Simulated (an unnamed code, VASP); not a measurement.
One calculation of ZnSe, two programs

```xyz
2
Lattice="3.9023 0.0000 0.0000 -1.9512 3.3795 0.0000 0.0000 0.0000 28.0000" Properties=species:S:1:pos:R:3 pbc="T T T"
Zn    0.0000    2.2530   14.2635
Se    1.9512    1.1265   13.7365
```

Change from the starting cell: biaxial strain -0.040, atoms relaxed.

Alike in both runs: functional PBE; dispersion D3(BJ); k mesh 9 × 9 × 1; occupations gaussian, width 0.02 eV; no spin polarisation.

The unnamed code relaxed the structure, and its values are those at the end. VASP's run is a single point on that final structure, the one shown.

|  | VASP | unnamed code |
| --- | --- | --- |
| version | VASP 6.6.1 | unnamed code |
| potentials or method | VASP PAW PBE potentials, release 64 (Zn, Se), cutoff 400 eV | scalar-relativistic, plane waves, PAW |
| valence electrons in the cell | 18 | 28 |

```tsv
	VASP	unnamed code	unnamed code less VASP
gap on the k mesh at the Fermi level (eV)	2.22	2.22	0.000
least direct gap on the mesh (eV)	2.22	2.22	0.000
rms of the force components (eV/Å)	0.011	0.000	-0.0109
```

VASP's potentials hold 18 valence electrons a cell and the unnamed code's 28, so a difference there can come from the potentials and not from the codes. The unnamed code's warnings: stress scf threshold loose.
